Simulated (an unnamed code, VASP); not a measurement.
## InAs: VASP beside the unnamed code

```
In As
1.0
     4.28600    0.00000    0.00000
    -2.14300    3.71178    0.00000
     0.00000    0.00000   28.00000
In As
1 1
Direct
  0.33333 0.66667 0.50768
  0.66667 0.33333 0.49232
```

Alike in both runs: task single point; functional PBE; dispersion D3(BJ); k mesh 9 × 9 × 1; occupations gaussian, width 0.01 eV; no spin polarisation.

|  | VASP | unnamed code |
| --- | --- | --- |
| version | VASP 6.6.1 | unnamed code |
| potentials or method | VASP PAW PBE potentials, release 64 (In_d, As), cutoff 400 eV | scalar-relativistic, plane waves, PAW |
| valence electrons in the cell | 18 | 28 |

VASP gave:

* gap on the k mesh at the Fermi level (eV): 0.51
* least direct gap on the mesh (eV): 0.78
* rms of the force components (eV/Å): 0.258

Problem. Estimate the unnamed code's values.

Solution. gap on the k mesh at the Fermi level (eV): 0.52; least direct gap on the mesh (eV): 0.79; rms of the force components (eV/Å): 0.259.

Atom by atom the forces differ by 0.001 eV/Å (rms over components). VASP's potentials hold 18 valence electrons a cell and the unnamed code's 28, so a difference there can come from the potentials and not from the codes.

How long it took:

- unnamed code: 10 s of wall time on 1 thread of an Intel Xeon Platinum 8488C (Sapphire Rapids), started by `dft run input.yaml --threads 1 --pin off --max-ram 3072MiB --backend cpu --events-out ev --progress --plain --runs-dir out`.

Each run was timed once on a shared host, so it is rough. A run may also have computed things that aren't shown. The unnamed code was a development build.
